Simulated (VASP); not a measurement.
# CuSi16 (a cell with a defect) in VASP: a series of runs

CuSi16 (a cell with a defect) is run at these levels: PBE+D3(BJ); tasks: single point.

All numbers are computed with VASP 6.6.1; they aren't measurements. Logs are shortened: lines on timing, memory, paths and dates and some standing lists are left out, and cuts for length are marked.

## Step 1: The cell of the first run

The cell holds a defect, 17 atoms: a = 7.679 Å, b = 7.679 Å, c = 7.679 Å, α = 60.00°, β = 60.00°, γ = 60.00°.

## Step 2: Single point, PBE+D3(BJ)

INCAR

```
ALGO = Normal
EDIFF = 1E-6
ENCUT = 520
GGA = PE
ISIF = 2
ISMEAR = 0
IVDW = 12
LASPH = T
LCHARG = T
LELF = T
LREAL = Auto
LVHAR = T
LWAVE = F
NBANDS = 52
NELECT = 74.0
NELM = 100
PREC = Accurate
SIGMA = 0.05
```

KPOINTS

```
k-points
0
Gamma
  2 2 2
```

POSCAR

```
CuSi16
1.0
    0.0000000000      5.4300000000      5.4300000000
    5.4300000000      0.0000000000      5.4300000000
    5.4300000000      5.4300000000      0.0000000000
Si Cu
16 1
Direct
    0.0114352670     -0.0102039595      0.0012697053
    0.1246825967      0.1151704420      0.1354115101
    0.0020500921     -0.0127073665      0.5085421731
    0.1338143646      0.1171534070      0.6268191529
   -0.0021534991      0.4890008287      0.0152477901
    0.1283697974      0.6153300184      0.1307482505
   -0.0033732044      0.5071378453      0.5029393186
    0.1216659300      0.6127429098      0.6438609576
    0.4974444751     -0.0102078269      0.0012568140
    0.6372181400      0.1277879374      0.0977120626
    0.5015260589      0.0285325046      0.4683234807
    0.6221541436      0.1171408840      0.6268011050
    0.5009486188      0.5086644567     -0.0106279926
    0.6254963168      0.6153287293      0.1307399632
    0.4932291897      0.5071279006      0.5029312155
    0.6144328729      0.6571245856      0.6139209024
    0.7617994475      0.2869640884      0.6893563536
```

Potentials or basis: VASP PAW PBE potentials, release 64 (Si, Cu).

Run with:

```bash
$ cat potpaw_PBE.64/Si/POTCAR potpaw_PBE.64/Cu/POTCAR > POTCAR
$ mpirun -np 1 vasp_std > vasp.out
```

OUTCAR:

```text
EDIFF = 1E-6
   ENCUT = 520
   GGA = PE
   ISIF = 2
   ISMEAR = 0
   IVDW = 12
   LASPH = T
   LREAL = Auto
   NELECT = 74.0
   NELM = 100
   PREC = Accurate
 IVDW          = 12

 ion  position               nearest neighbor table
   1  0.011  0.990  0.001-   2 2.34   4 2.35   6 2.35  10 2.35
   2  0.125  0.115  0.135-   9 2.34   1 2.34   3 2.34   5 2.34
   3  0.002  0.987  0.509-   2 2.34   8 2.35  12 2.38   4 2.38  17 2.65
   4  0.134  0.117  0.627-  11 2.32   1 2.35  17 2.37   3 2.38   7 2.45
   5  0.998  0.489  0.015-   8 2.33  14 2.34   6 2.34   2 2.34
   6  0.128  0.615  0.131-   5 2.34   7 2.34  13 2.34   1 2.35
   7  0.997  0.507  0.503-   8 2.33   6 2.34  16 2.40   4 2.45  17 2.49
   8  0.122  0.613  0.644-   5 2.33  15 2.33   7 2.33   3 2.35
   9  0.497  0.990  0.001-   2 2.34  12 2.35  14 2.35  10 2.35
  10  0.637  0.128  0.098-  11 2.33   1 2.35   9 2.35  13 2.39  17 2.56
  11  0.502  0.029  0.468-   4 2.32  12 2.32  10 2.33  16 2.33
  12  0.622  0.117  0.627-  11 2.32   9 2.35  17 2.37   3 2.38  15 2.45
  13  0.501  0.509  0.989-   6 2.34  14 2.34  16 2.36  10 2.39  17 2.85
  14  0.625  0.615  0.131-   5 2.34  15 2.34  13 2.34   9 2.35
  15  0.493  0.507  0.503-   8 2.33  14 2.34  16 2.40  12 2.45  17 2.49
  16  0.614  0.657  0.614-  11 2.33  17 2.34  13 2.36  15 2.40   7 2.40
  17  0.762  0.287  0.689-  16 2.34   4 2.37  12 2.37  15 2.49   7 2.49  10 2.56   3 2.65  13 2.85

  LATTYP: Found a face centered cubic cell.
 ALAT       =    10.8600000000

  Lattice vectors:

 A1 = (   0.0000000000,   5.4300000000,   5.4300000000)
 A2 = (   5.4300000000,   0.0000000000,   5.4300000000)
 A3 = (   5.4300000000,   5.4300000000,   0.0000000000)

Analysis of symmetry for initial positions (statically):
=====================================================================
 Subroutine PRICEL returns:
 Original cell was already a primitive cell.

 Routine SETGRP: Setting up the symmetry group for a
 face centered cubic supercell.

 Subroutine GETGRP returns: Found  1 space group operations
 (whereof  1 operations were pure point group operations)
 out of a pool of 48 trial point group operations.

The static configuration has the point symmetry C_1 .

Analysis of symmetry for dynamics (positions and initial velocities):
=====================================================================
 Subroutine PRICEL returns:
 Original cell was already a primitive cell.

 Routine SETGRP: Setting up the symmetry group for a
 face centered cubic supercell.

 Subroutine GETGRP returns: Found  1 space group operations
 (whereof  1 operations were pure point group operations)
 out of a pool of 48 trial point group operations.

The dynamic configuration has the point symmetry C_1 .

 Subroutine INISYM returns: Found  1 space group operations
 (whereof  1 operations are pure point group operations),
 and found     1 'primitive' translations

----------------------------------------------------------------------------------------

                                     Primitive cell

  volume of cell :     320.2060

  direct lattice vectors                    reciprocal lattice vectors
     0.000000000  5.430000000  5.430000000    -0.092081031  0.092081031  0.092081031
     5.430000000  0.000000000  5.430000000     0.092081031 -0.092081031  0.092081031
     5.430000000  5.430000000  0.000000000     0.092081031  0.092081031 -0.092081031

  length of vectors
     7.679179644  7.679179644  7.679179644     0.159489025  0.159489025  0.159489025

  position of ions in fractional coordinates (direct lattice)
     0.011435267  0.989796041  0.001269705
     0.124682597  0.115170442  0.135411510
     0.002050092  0.987292633  0.508542173
     0.133814365  0.117153407  0.626819153
     0.997846501  0.489000829  0.015247790
     0.128369797  0.615330018  0.130748250
[... 9 lines left out ...]
     0.614432873  0.657124586  0.613920902
     0.761799448  0.286964088  0.689356354

  ion indices of the primitive-cell ions
   primitive index   ion index
                 1           1
                 2           2
                 3           3
                 4           4
                 5           5
                 6           6
[... 9 lines left out ...]
                16          16
                17          17

----------------------------------------------------------------------------------------

 KPOINTS: k-points

Automatic generation of k-mesh.
 Grid dimensions read from file:
 generate k-points for:    2    2    2

 Generating k-lattice:

  Cartesian coordinates                     Fractional coordinates (reciprocal lattice)
    -0.046040516  0.046040516  0.046040516     0.500000000  0.000000000  0.000000000
     0.046040516 -0.046040516  0.046040516     0.000000000  0.500000000  0.000000000
     0.046040516  0.046040516 -0.046040516     0.000000000  0.000000000  0.500000000

  Length of vectors
     0.079744512  0.079744512  0.079744512

  Shift w.r.t. Gamma in fractional coordinates (k-lattice)
     0.000000000  0.000000000  0.000000000

 Subroutine IBZKPT returns following result:
 ===========================================

 Found      8 irreducible k-points:

 Following reciprocal coordinates:
            Coordinates               Weight
  0.000000  0.000000  0.000000      1.000000
  0.500000  0.000000  0.000000      1.000000
  0.000000  0.500000  0.000000      1.000000
  0.000000  0.000000  0.500000      1.000000
  0.500000  0.500000  0.500000      1.000000
  0.500000  0.500000  0.000000      1.000000
  0.000000  0.500000  0.500000      1.000000
  0.500000  0.000000  0.500000      1.000000
   k-points           NKPTS =      8   k-points in BZ     NKDIM =      8   number of bands    NBANDS=     52
   number of dos      NEDOS =    301   number of ions     NIONS =     17
   total plane-waves  NPLWV = 216000
   dimension x,y,z NGX =    60 NGY =   60 NGZ =   60
   dimension x,y,z NGXF=   120 NGYF=  120 NGZF=  120
   ions per type =              16   1
   NGX,Y,Z   is equivalent  to a cutoff of  12.99, 12.99, 12.99 a.u.
   NGXF,Y,Z  is equivalent  to a cutoff of  25.98, 25.98, 25.98 a.u.
 SYSTEM =  unknown system
   PREC   = accura    normal or accurate (medium, high low for compatibility)
   ISTART =      0    job   : 0-new  1-cont  2-samecut
   ICHARG =      2    charge: 1-file 2-atom 10-const
   ISPIN  =      1    spin polarized calculation?
   LNONCOLLINEAR =      F non collinear calculations
   LSORBIT =      F    spin-orbit coupling
   LASPH  =      T    aspherical Exc in radial PAW
   ENCUT  =  520.0 eV  38.22 Ry    6.18 a.u.  14.28 14.28 14.28*2*pi/ulx,y,z
   NELM   =    100;   NELMIN=  2; NELMDL= -5     # of ELM steps
   EDIFF  = 0.1E-05   stopping-criterion for ELM
   LREAL  =      T    real-space projection
   EDIFFG = 0.1E-04   stopping-criterion for IOM
   NSW    =      0    number of steps for IOM
   IBRION =     -1    ionic relax: 0-MD 1-quasi-New 2-CG
   NFREE  =      0    steps in history (QN), initial steepest desc. (CG)
   ISIF   =      2    stress and relaxation
   ISYM   =      2    0-nonsym 1-usesym 2-fastsym
   POTIM  = 0.5000    time-step for ionic-motion
   TEBEG  =    0.0;   TEEND  =   0.0 temperature during run
   PSTRESS=    0.0 pullay stress
   NELECT =      74.0000    total number of electrons
   NUPDOWN=      -1.0000    fix difference up-down
   EMIN   =  10.00;   EMAX   =-10.00  energy-range for DOS
   EFERMI =   0.00;   METHOD = LEGACY
   ISMEAR =     0;   SIGMA  =   0.05  broadening in eV -4-tet -1-fermi 0-gaus
   EFERMI_NEDOS =   21; number of points for ismear=-14 and -15
   IALGO  =     38    algorithm
   IMIX   =      4    mixing-type and parameters
     AMIX     =   0.40;   BMIX     =  1.00
     AMIX_MAG =   1.60;   BMIX_MAG =  1.00
  volume/ion in A,a.u.               =      18.84       127.11
  Fermi-wavevector in a.u.,A,eV,Ry     =   1.004636  1.898488 13.732283  1.009294
  Thomas-Fermi vector in A             =   2.137265
   LORBIT       =      0    0 simple, 1 ext, 2 COOP (PROOUT), +10 PAW based schemes
   GGA     = PE    functional components
   LHFCALC =     F    Hartree Fock is set to
   AEXX    =    0.0000 exact exchange contribution
   IVDW    =    12    specifies the selected vdW correction
   LEPSILON=     F    determine dielectric tensor
   LRPA    =     F    only Hartree local field effects (RPA)
 non-spin polarized calculation
 Gauss-broadening in eV      SIGMA  =   0.05
  energy-cutoff  :      520.00
  volume of cell :      320.21
 maximum number of plane-waves:      8646
 NGX is ok and might be reduce to    60

 number of electron      73.9999996 magnetization

 Free energy of the ion-electron system (eV)
  ---------------------------------------------------
  ext. energy  EPLUGINS =         0.00000000
  ---------------------------------------------------
  free energy    TOTEN  =       -94.21950781 eV

  energy without entropy =      -94.21948109  energy(sigma->0) =      -94.21949445

 E-fermi :   6.3927     XC(G=0):  -9.6091

 val. band max:        6.2746375767   @ k =   0.0000   0.0000   0.0000
 cond. band min:       6.5107689876   @ k =   0.0000   0.0000   0.0000
 fundamental gap:      0.2361314109
 Fermi energy:         6.3927033561

 k-point     1 :       0.0000    0.0000    0.0000
  band No.  band energies     occupation
      1      -5.8950      2.00000
      2      -3.5338      2.00000
      3      -3.5156      2.00000
      4      -3.4815      2.00000
      5      -3.4668      2.00000
      6      -2.0306      2.00000
[... 41 lines left out ...]
     48       8.4606      0.00000
     49       8.6348      0.00000

 k-point     2 :       0.5000    0.0000    0.0000
  band No.  band energies     occupation
      1      -5.2098      2.00000
      2      -4.9520      2.00000
      3      -3.3002      2.00000
      4      -3.2651      2.00000
      5      -3.1577      2.00000
      6      -3.0363      2.00000
[... 41 lines left out ...]
     48       9.8079      0.00000
     49       9.9675      0.00000

 k-point     3 :       0.0000    0.5000    0.0000
  band No.  band energies     occupation
      1      -5.1905      2.00000
      2      -4.9817      2.00000
      3      -3.3221      2.00000
      4      -3.2092      2.00000
      5      -3.1570      2.00000
      6      -3.0319      2.00000
[... 41 lines left out ...]
     48       9.7640      0.00000
     49       9.8670      0.00000

 k-point     4 :       0.0000    0.0000    0.5000
  band No.  band energies     occupation
      1      -5.2507      2.00000
      2      -4.9062      2.00000
      3      -3.2673      2.00000
      4      -3.2463      2.00000
      5      -3.1893      2.00000
      6      -3.0536      2.00000
[... 41 lines left out ...]
     48       9.8058      0.00000
     49       9.8573      0.00000

 k-point     5 :       0.5000    0.5000    0.5000
  band No.  band energies     occupation
      1      -5.2098      2.00000
      2      -4.9520      2.00000
      3      -3.3002      2.00000
      4      -3.2651      2.00000
      5      -3.1577      2.00000
      6      -3.0362      2.00000
[... 41 lines left out ...]
     48       9.8079      0.00000
     49       9.9675      0.00000

 k-point     6 :       0.5000    0.5000    0.0000
  band No.  band energies     occupation
      1      -4.9349      2.00000
      2      -4.7176      2.00000
      3      -3.8733      2.00000
      4      -3.7788      2.00000
      5      -3.7449      2.00000
      6      -3.7377      2.00000
[... 41 lines left out ...]
     48      10.4834      0.00000
     49      10.5112      0.00000

 k-point     7 :       0.0000    0.5000    0.5000
  band No.  band energies     occupation
      1      -4.9270      2.00000
      2      -4.7279      2.00000
      3      -3.8753      2.00000
      4      -3.7679      2.00000
      5      -3.7568      2.00000
      6      -3.7301      2.00000
[... 41 lines left out ...]
     48      10.4779      0.00000
     49      10.5243      0.00000

 k-point     8 :       0.5000    0.0000    0.5000
  band No.  band energies     occupation
      1      -4.9349      2.00000
      2      -4.7176      2.00000
      3      -3.8733      2.00000
      4      -3.7788      2.00000
      5      -3.7449      2.00000
      6      -3.7377      2.00000
[... 41 lines left out ...]
     48      10.4835      0.00000
     49      10.5112      0.00000
 [bands above 49 left out]

------------------------ aborting loop because EDIFF is reached ----------------------------------------

 Edisp (eV)   -5.67014

 E8    (eV) :    -2.3517

  FORCE on cell =-STRESS in cart. coord.  units (eV):
  Direction    XX          YY          ZZ          XY          YZ          ZX
  --------------------------------------------------------------------------------------
  -------------------------------------------------------------------------------------
  Total      -8.07377    -7.39999    -7.40063    -0.13827     0.53254     0.13686
  in kB     -40.39777   -37.02647   -37.02966    -0.69187     2.66459     0.68480
  external pressure =      -38.15 kB  Pullay stress =        0.00 kB

 VOLUME and BASIS-vectors are now :
 -----------------------------------------------------------------------------
  energy-cutoff  :      520.00
  volume of cell :      320.21
      direct lattice vectors                 reciprocal lattice vectors
     0.000000000  5.430000000  5.430000000    -0.092081031  0.092081031  0.092081031
     5.430000000  0.000000000  5.430000000     0.092081031 -0.092081031  0.092081031
     5.430000000  5.430000000  0.000000000     0.092081031  0.092081031 -0.092081031

 POSITION                                       TOTAL-FORCE (eV/Angst)
 -----------------------------------------------------------------------------------
      5.38149      0.06899      5.43669         0.003810      0.001630      0.006640
      1.36066      1.41231      1.30240         0.002665     -0.000510      0.000501
      8.12238      2.77252      5.37213        -0.011460     -0.011943      0.012087
      4.03977      4.13024      1.36275         0.001631      0.001053      0.012377
      2.73807      5.50110      8.07358         0.005988      0.003728     -0.003801
      4.05121      1.40701      4.03829         0.004068     -0.009893     -0.003240
[... 9 lines left out ...]
      6.90178      6.66996      6.90456         0.004380      0.003445     -0.002827
      5.30142      7.87978      5.69479        -0.026028      0.005421     -0.005766
 -----------------------------------------------------------------------------------
    total drift:                               -0.005159     -0.002317      0.004478

  FREE ENERGIE OF THE ION-ELECTRON SYSTEM (eV)
  ---------------------------------------------------
  free  energy   TOTEN  =       -99.8896439108 eV

  energy  without entropy=      -99.8896171931  energy(sigma->0) =      -99.88963055
```

Run time: 6.2 min. Hardware: 1 thread of Intel Xeon 8259CL, shared host; peak memory 0.49 GiB.

Results:

| Quantity | Value |
| --- | --- |
| Free energy | -99.8896 eV |
| Largest force | 0.027 eV/Å |
| Dispersion energy per atom | -0.334 eV |

Forces in eV/Å, atoms in the order of the input:
```
Si   0.004  0.002  0.007
Si   0.003 -0.001  0.001
Si  -0.011 -0.012  0.012
Si   0.002  0.001  0.012
Si   0.006  0.004 -0.004
Si   0.004 -0.010 -0.003
Si  -0.014  0.007  0.009
Si   0.011  0.004 -0.004
Si   0.004 -0.006 -0.001
Si   0.018 -0.003  0.003
Si   0.001  0.011 -0.011
Si   0.002 -0.012 -0.001
Si   0.002  0.013 -0.012
Si   0.004  0.003  0.010
Si  -0.014 -0.009 -0.007
Si   0.004  0.003 -0.003
Cu  -0.026  0.005 -0.006
```

Caveat: the k points lie up to 0.50 Å⁻¹ apart; the cell carries a net charge on a neutralising background, which shifts energy and pressure; the cell is charged against a uniform background, so pressure and absolute levels hang on convention.

## Step 3: Single point, PBE+D3(BJ)

INCAR

```
SYSTEM = CuSi16
ALGO = Normal
EDIFF = 1E-6
ENCUT = 520
GGA = PE
ISIF = 2
ISMEAR = 0
IVDW = 12
LASPH = .True.
LCHARG = .False.
LREAL = Auto
LWAVE = .False.
NBANDS = 52
NELECT = 74.0
NELM = 60
PREC = Accurate
SIGMA = 0.05
```

KPOINTS

```
k-points
0
Gamma
  2 2 2
  0 0 0
```

POSCAR

```
CuSi16
1.0
    0.0000000000      5.4300000000      5.4300000000
    5.4300000000      0.0000000000      5.4300000000
    5.4300000000      5.4300000000      0.0000000000
Si Cu
16 1
Direct
   -0.0006822284      0.0093500000     -0.0050264273
    0.1241779926      0.1157162983      0.1362910681
    0.0110130755     -0.0335388582      0.5118412523
    0.1316071823      0.1170009208      0.6228044199
   -0.0117979742      0.4969429098      0.0269935543
    0.1275985267      0.6349197053      0.1238799263
    0.0028013812      0.5070115101      0.4983551565
    0.1242529466      0.5950870166      0.6565415285
    0.4967220074      0.0093468692     -0.0049866483
    0.6269943831      0.1355006446      0.1109063536
    0.5032462247      0.0114756906      0.4823707182
    0.6288517495      0.1170009208      0.6228604052
    0.5003772560      0.5093245856     -0.0097076427
    0.6139061694      0.6349194291      0.1239457643
    0.4919635359      0.5070565378      0.4984314917
    0.6231456722      0.6368434622      0.6170872928
    0.8646420810      0.3367536832      0.4340588398
```

Potentials or basis: VASP PAW PBE potentials, release 64 (Si, Cu).

Run with:

```bash
$ cat potpaw_PBE.64/Si/POTCAR potpaw_PBE.64/Cu/POTCAR > POTCAR
$ mpirun -np 1 vasp_std > vasp.out
```

Run time: 7.1 min. Hardware: 1 thread of Intel Xeon 8259CL, shared host; peak memory 0.49 GiB.

Results (log left out):

* Free energy: -99.8892 eV
* Largest force: 0.029 eV/Å
* Dispersion energy per atom: -0.334 eV

Forces in eV/Å, atoms in the order of the input:
```
Si  -0.004 -0.007 -0.013
Si   0.000 -0.013  0.012
Si   0.000 -0.003  0.001
Si   0.011  0.011  0.009
Si  -0.016  0.004 -0.004
Si  -0.005  0.010  0.001
Si  -0.003  0.011 -0.003
Si  -0.005 -0.012  0.012
Si  -0.004  0.012  0.006
Si   0.000 -0.003  0.003
Si  -0.014 -0.005  0.004
Si   0.010 -0.009 -0.010
Si  -0.006 -0.001  0.001
Si  -0.004 -0.001 -0.009
Si  -0.004  0.003 -0.011
Si   0.019  0.010 -0.009
Cu   0.027 -0.008  0.009
```

Levels at points of the mesh, in eV from the Fermi level:
```tsv
k point	band 35	band 36	band 37	band 38	band 39	band 40
(0.00, 0.00, 0.00)	-0.64	-0.20	-0.12	0.12	0.50	0.59
(0.50, 0.00, 0.00)	-0.85	-0.83	-0.72	0.56	1.12	1.29
(0.00, 0.50, 0.00)	-0.89	-0.79	-0.78	0.46	1.21	1.30
(0.00, 0.00, 0.50)	-0.87	-0.71	-0.54	0.54	1.03	1.30
(0.50, 0.50, 0.50)	-0.85	-0.83	-0.72	0.56	1.12	1.29
(0.50, 0.50, 0.00)	-1.44	-1.42	-1.00	0.66	1.03	1.99
(0.00, 0.50, 0.50)	-1.49	-1.41	-1.06	0.67	1.02	1.99
(0.50, 0.00, 0.50)	-1.44	-1.42	-1.01	0.66	1.03	1.99
```

Caveat: the k points lie up to 0.50 Å⁻¹ apart; the cell carries a net charge on a neutralising background, which shifts energy and pressure; the cell is charged against a uniform background, so pressure and absolute levels hang on convention.
